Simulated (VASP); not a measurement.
# Cu (P6_3/mmc) in VASP: relaxation of cell and atoms with r2SCAN

Aim: the relaxation of cell and atoms of Cu with r2SCAN.

All numbers are computed with VASP 6.6.1; they aren't measurements. Logs are shortened: lines on timing, memory, paths and dates and some standing lists are left out, and cuts for length are marked.

**1. The cell of the first run**

It takes space group P6_3/mmc (No. 194, hexagonal). The conventional cell has a = 2.537 Å, b = 2.537 Å, c = 8.222 Å, α = 90.00°, β = 90.00°, γ = 120.00°. Within 3.3 Å of Cu (site symmetry -3m) lie 12 Cu at 2.52 to 2.54 Å. Cu (site symmetry -6m2) has 12 Cu at 2.52 to 2.54 Å within 3.3 Å.

This isn't the form of Cu at room conditions, which is fcc.

**2. Relaxation of cell and atoms, r2SCAN**

POSCAR reads:

```
Cu
1.0
    2.5367342264      0.0000000000      0.0000000000
   -1.2683671132      2.1968762827      0.0000000000
    0.0000000000      0.0000000000      8.2217085278
Cu
4
Direct
    0.0000000000      0.0000000000      0.0000000000
    0.0000000000      0.0000000000      0.5000000000
    0.3333333333      0.6666666667      0.2500000000
    0.6666666667      0.3333333333      0.7500000000
```

INCAR.step1 reads:

```
SYSTEM = Cu
ALGO     = Normal         ! electronic algorithm
EDIFF    = 1E-4           ! SCF threshold, eV
ENCUT    = 600            ! plane-wave cutoff, eV
GGA      = PE             ! functional
ISMEAR   = 0              ! smearing method
KPAR     = 4            
LASPH    = .True.         ! aspherical terms in the spheres
LCHARG   = .False.        ! write CHGCAR
LREAL    = .False.        ! projectors in reciprocal space
LWAVE    = .True.         ! write WAVECAR
NELM     = 100            ! most SCF steps
PREC     = Accurate       ! precision mode
SIGMA    = 0.1            ! smearing width, eV
```

INCAR.step2 reads:

```
SYSTEM = Cu
ALGO     = Normal         ! electronic algorithm
EDIFF    = 1E-7           ! SCF threshold, eV
EDIFFG   = -0.01          ! ionic threshold
ENCUT    = 600            ! plane-wave cutoff, eV
IBRION   = 2              ! ionic algorithm
ISIF     = 3              ! what is computed and relaxed
ISMEAR   = 0              ! smearing method
ISTART   = 1            
KPAR     = 4            
LASPH    = .True.         ! aspherical terms in the spheres
LCHARG   = .False.        ! write CHGCAR
LMIXTAU  = .True.       
LREAL    = .False.        ! projectors in reciprocal space
LWAVE    = .False.        ! write WAVECAR
METAGGA  = R2SCAN         ! meta-GGA
NELM     = 100            ! most SCF steps
NSW      = 80             ! ionic steps
PREC     = Accurate       ! precision mode
SIGMA    = 0.1            ! smearing width, eV
```

KPOINTS reads:

```
k-points
0
Gamma
  18 18 6
  0 0 0
```

Potentials or basis: VASP PAW PBE potentials, release 64 (Cu).

Launch:

```sh
$ cat potpaw_PBE.64/Cu/POTCAR > POTCAR
$ cp INCAR.step1 INCAR
$ mpirun -np 4 vasp_std > vasp.out
$ cp INCAR.step2 INCAR
$ mpirun -np 4 vasp_std > vasp.out
```

OUTCAR:

```text
SYSTEM = Cu
   EDIFF = 1E-7
   EDIFFG = -0.01
   ENCUT = 600
   IBRION = 2
   ISIF = 3
   ISMEAR = 0
   ISTART = 1
   LASPH = .True.
   LREAL = .False.
   METAGGA = R2SCAN
   NELM = 100
   NSW = 80
   PREC = Accurate

 ion  position               nearest neighbor table
   1  0.000  0.000  0.000-   3 2.52   4 2.52   3 2.52   4 2.52   4 2.52   3 2.52
   2  0.000  0.000  0.500-   3 2.52   4 2.52   3 2.52   4 2.52   4 2.52   3 2.52
   3  0.333  0.667  0.250-   1 2.52   2 2.52   1 2.52   2 2.52   1 2.52   2 2.52
   4  0.667  0.333  0.750-   1 2.52   2 2.52   1 2.52   2 2.52   1 2.52   2 2.52

  LATTYP: Found a hexagonal cell.
 ALAT       =     2.5367342264
 C/A-ratio  =     3.2410602744

  Lattice vectors:

 A1 = (   2.5367342264,   0.0000000000,   0.0000000000)
 A2 = (  -1.2683671132,   2.1968762827,   0.0000000000)
 A3 = (   0.0000000000,   0.0000000000,   8.2217085278)

Analysis of symmetry for initial positions (statically):
=====================================================================
 Subroutine PRICEL returns:
 Original cell was already a primitive cell.

 Routine SETGRP: Setting up the symmetry group for a
 hexagonal supercell.

 Subroutine GETGRP returns: Found 24 space group operations
 (whereof 12 operations were pure point group operations)
 out of a pool of 24 trial point group operations.

The static configuration has the point symmetry D_3d.
 The point group associated with its full space group is D_6h.

Analysis of symmetry for dynamics (positions and initial velocities):
=====================================================================
 Subroutine PRICEL returns:
 Original cell was already a primitive cell.

 Routine SETGRP: Setting up the symmetry group for a
 hexagonal supercell.

 Subroutine GETGRP returns: Found 24 space group operations
 (whereof 12 operations were pure point group operations)
 out of a pool of 24 trial point group operations.

The dynamic configuration has the point symmetry D_3d.
 The point group associated with its full space group is D_6h.

 Subroutine INISYM returns: Found 24 space group operations
 (whereof 12 operations are pure point group operations),
 and found     1 'primitive' translations

----------------------------------------------------------------------------------------

                                     Primitive cell

  volume of cell :      45.8187

  direct lattice vectors                    reciprocal lattice vectors
     2.536734226  0.000000000  0.000000000     0.394207635  0.227595884  0.000000000
    -1.268367113  2.196876283  0.000000000     0.000000000  0.455191768  0.000000000
     0.000000000  0.000000000  8.221708528     0.000000000  0.000000000  0.121629221

  length of vectors
     2.536734226  2.536734226  8.221708528     0.455191768  0.455191768  0.121629221

  position of ions in fractional coordinates (direct lattice)
     0.000000000  0.000000000  0.000000000
     0.000000000  0.000000000  0.500000000
     0.333333333  0.666666667  0.250000000
     0.666666667  0.333333333  0.750000000

  ion indices of the primitive-cell ions
   primitive index   ion index
                 1           1
                 2           2
                 3           3
                 4           4

----------------------------------------------------------------------------------------

 KPOINTS: k-points

Automatic generation of k-mesh.
 Grid dimensions read from file:
 generate k-points for:   18   18    6

 Generating k-lattice:

  Cartesian coordinates                     Fractional coordinates (reciprocal lattice)
     0.021900424  0.012644216  0.000000000     0.055555556  0.000000000  0.000000000
     0.000000000  0.025288432  0.000000000     0.000000000  0.055555556  0.000000000
     0.000000000  0.000000000  0.020271537     0.000000000  0.000000000  0.166666667

  Length of vectors
     0.025288432  0.025288432  0.020271537

  Shift w.r.t. Gamma in fractional coordinates (k-lattice)
     0.000000000  0.000000000  0.000000000

 Subroutine IBZKPT returns following result:
 ===========================================

 Found    148 irreducible k-points:

 Following reciprocal coordinates:
            Coordinates               Weight
  0.000000  0.000000  0.000000      1.000000
  0.055556 -0.000000  0.000000      6.000000
  0.111111 -0.000000  0.000000      6.000000
  0.166667 -0.000000  0.000000      6.000000
  0.222222 -0.000000  0.000000      6.000000
  0.277778 -0.000000  0.000000      6.000000
[... 16 lines left out ...]
  0.333333  0.111111  0.000000     12.000000
  0.388889  0.111111  0.000000     12.000000
 [... further k-points ...]
   k-points           NKPTS =    148   k-points in BZ     NKDIM =    148   number of bands    NBANDS=     26
   number of dos      NEDOS =    301   number of ions     NIONS =      4
   total plane-waves  NPLWV =  28000
   dimension x,y,z NGX =    20 NGY =   20 NGZ =   70
   dimension x,y,z NGXF=    40 NGYF=   40 NGZF=  140
   ions per type =               4
   NGX,Y,Z   is equivalent  to a cutoff of  13.11, 13.11, 14.15 a.u.
   NGXF,Y,Z  is equivalent  to a cutoff of  26.21, 26.21, 28.31 a.u.
 SYSTEM =  Cu
   PREC   = accura    normal or accurate (medium, high low for compatibility)
   ISTART =      1    job   : 0-new  1-cont  2-samecut
   ICHARG =      0    charge: 1-file 2-atom 10-const
   ISPIN  =      1    spin polarized calculation?
   LNONCOLLINEAR =      F non collinear calculations
   LSORBIT =      F    spin-orbit coupling
   LASPH  =      T    aspherical Exc in radial PAW
   ENCUT  =  600.0 eV  44.10 Ry    6.64 a.u.   5.07  5.07 16.42*2*pi/ulx,y,z
   NELM   =    100;   NELMIN=  2; NELMDL=  0     # of ELM steps
   EDIFF  = 0.1E-06   stopping-criterion for ELM
   LREAL  =      F    real-space projection
   EDIFFG = -.1E-01   stopping-criterion for IOM
   NSW    =     80    number of steps for IOM
   IBRION =      2    ionic relax: 0-MD 1-quasi-New 2-CG
   NFREE  =      1    steps in history (QN), initial steepest desc. (CG)
   ISIF   =      3    stress and relaxation
   ISYM   =      2    0-nonsym 1-usesym 2-fastsym
   POTIM  = 0.5000    time-step for ionic-motion
   TEBEG  =    0.0;   TEEND  =   0.0 temperature during run
   PSTRESS=    0.0 pullay stress
   NELECT =      44.0000    total number of electrons
   NUPDOWN=      -1.0000    fix difference up-down
   EMIN   =  10.00;   EMAX   =-10.00  energy-range for DOS
   EFERMI =   0.00;   METHOD = LEGACY
   ISMEAR =     0;   SIGMA  =   0.10  broadening in eV -4-tet -1-fermi 0-gaus
   EFERMI_NEDOS =   21; number of points for ismear=-14 and -15
   IALGO  =     38    algorithm
   IMIX   =      4    mixing-type and parameters
     AMIX     =   0.40;   BMIX     =  1.00
     AMIX_MAG =   1.60;   BMIX_MAG =  1.00
  volume/ion in A,a.u.               =      11.45        77.30
  Fermi-wavevector in a.u.,A,eV,Ry     =   1.615145  3.052181 35.493427  2.608693
  Thomas-Fermi vector in A             =   2.709940
   LORBIT       =      0    0 simple, 1 ext, 2 COOP (PROOUT), +10 PAW based schemes
   METAGGA = R2SCAN    functional components
   LHFCALC =     F    Hartree Fock is set to
   AEXX    =    0.0000 exact exchange contribution
   IVDW    =     0    specifies the selected vdW correction
   LEPSILON=     F    determine dielectric tensor
   LRPA    =     F    only Hartree local field effects (RPA)
 conjugate gradient relaxation of ions
 non-spin polarized calculation
 Gauss-broadening in eV      SIGMA  =   0.10
  energy-cutoff  :      600.00
  volume of cell :       45.82
 maximum number of plane-waves:      1557
   NGX = 11   NGY = 11   NGZ = 33

--------------------------------------- Ionic step        1  -------------------------------------------

 number of electron      44.0000012 magnetization

 Free energy of the ion-electron system (eV)
  ---------------------------------------------------
  ext. energy  EPLUGINS =         0.00000000
  ---------------------------------------------------
  free energy    TOTEN  =       -43.28795248 eV

  energy without entropy =      -43.28119636  energy(sigma->0) =      -43.28457442

------------------------ aborting loop because EDIFF is reached ----------------------------------------

  FORCE on cell =-STRESS in cart. coord.  units (eV):
  Direction    XX          YY          ZZ          XY          YZ          ZX
  --------------------------------------------------------------------------------------
  -------------------------------------------------------------------------------------
  Total        0.0158281      0.0158281      0.4253589      0.0000000      0.0000000      0.0000000
  in kB        0.5534742      0.5534742     14.8738529      0.0000000      0.0000000      0.0000000
  external PRESSURE =       5.3269338 kB  Pullay stress =       0.0000000 kB
[... 99 lines left out ...]
  energy  without entropy=      -43.2823110749  energy(sigma->0) =      -43.28571104

--------------------------------------- Ionic step        4  -------------------------------------------

 number of electron      44.0000001 magnetization

 Free energy of the ion-electron system (eV)
  ---------------------------------------------------
  ext. energy  EPLUGINS =         0.00000000
  ---------------------------------------------------
  free energy    TOTEN  =       -43.28932768 eV

  energy without entropy =      -43.28248684  energy(sigma->0) =      -43.28590726

 E-fermi :   7.6900     XC(G=0): -13.9285

 val. band max:        7.6847483532   @ k =   0.3889   0.0556   0.0000
 cond. band min:       7.7006412354   @ k =   0.2778   0.1667   0.0000
 fundamental gap:      0.0158928822
 Fermi energy:         7.6900083360

 k-point     1 :       0.0000    0.0000    0.0000
  band No.  band energies     occupation
      1      -2.1473      2.00000
      2       0.0930      2.00000
      3       0.0995      2.00000
      4       2.3421      2.00000
      5       4.2424      2.00000
      6       4.2464      2.00000
[... 685 lines left out ...]
     25      13.5045      0.00000
     26      13.5585      0.00000

 [... further k-points ...]

------------------------ aborting loop because EDIFF is reached ----------------------------------------

  FORCE on cell =-STRESS in cart. coord.  units (eV):
  Direction    XX          YY          ZZ          XY          YZ          ZX
  --------------------------------------------------------------------------------------
  -------------------------------------------------------------------------------------
  Total        0.0050458      0.0050458     -0.0100739      0.0000000     -0.0000000      0.0000000
  in kB        0.1758702      0.1758702     -0.3511201      0.0000000     -0.0000000      0.0000000
  external PRESSURE =       0.0002068 kB  Pullay stress =       0.0000000 kB
[... 19 lines left out ...]
  FREE ENERGIE OF THE ION-ELECTRON SYSTEM (eV)
  ---------------------------------------------------
  free  energy   TOTEN  =       -43.2893276809 eV

  energy  without entropy=      -43.2824868402  energy(sigma->0) =      -43.28590726

 reached required accuracy - stopping structural energy minimisation
```

It took 15 min on 4 MPI ranks of Oxide Virtual Turin-like, shared host; peak memory 0.28 GiB.

Results:

- Free energy: -43.2893 eV
- Relaxed volume: 11.49 Å³/atom
- Relaxed cell: a = 2.533 Å, b = 2.533 Å, c = 8.276 Å, α = 90.00°, β = 90.00°, γ = 120.00°
- Space group after relaxing (to 0.1 Å): P6_3/mmc (No. 194)
- Energy gained by relaxing: 0.3 meV/atom
- Ionic steps: 4
- Pressure after relaxing: 0.0 GPa
- Band gap on the k mesh: zero (bands 22 and 23 overlap by 5.45 eV)

Step by step:
```
step  energy change (eV)  largest force (eV/Å)  pressure (GPa)  volume (Å³)
   1              0.0000                0.0000            0.53        45.82
   2             -0.0012                0.0000           -0.35        46.07
   3             -0.0012                0.0000           -0.37        46.07
   4             -0.0014                0.0000            0.00        45.97
```

Final structure:
```cif
data_structure
_symmetry_space_group_name_H-M 'P 1'
_symmetry_Int_Tables_number 1
_cell_length_a 2.5326
_cell_length_b 2.5326
_cell_length_c 8.2756
_cell_angle_alpha 90.000
_cell_angle_beta 90.000
_cell_angle_gamma 120.000
_cell_volume 45.97
loop_
_atom_site_label
_atom_site_type_symbol
_atom_site_fract_x
_atom_site_fract_y
_atom_site_fract_z
_atom_site_occupancy
Cu1 Cu 0.00000 0.00000 0.00000 1
Cu2 Cu 0.00000 0.00000 0.50000 1
Cu3 Cu 0.33333 0.66667 0.25000 1
Cu4 Cu 0.66667 0.33333 0.75000 1
```

Levels at points of the mesh, in eV from the Fermi level:
```tsv
k point	band 20	band 21	band 22	band 23	band 24	band 25
(0.00, 0.00, 0.00)	-2.05	-2.05	-1.75	-1.75	-1.08	4.16
(0.50, 0.00, 0.00)	-1.58	-0.64	0.46	1.07	1.70	5.02
(0.00, 0.00, 0.50)	-2.36	-1.88	-1.88	-1.88	-1.88	7.42
(0.50, 0.00, 0.50)	-1.61	0.07	0.07	1.49	1.49	5.54
```

Caveat: the PAW data sets were made with another functional, which shifts forces and pressure a little.
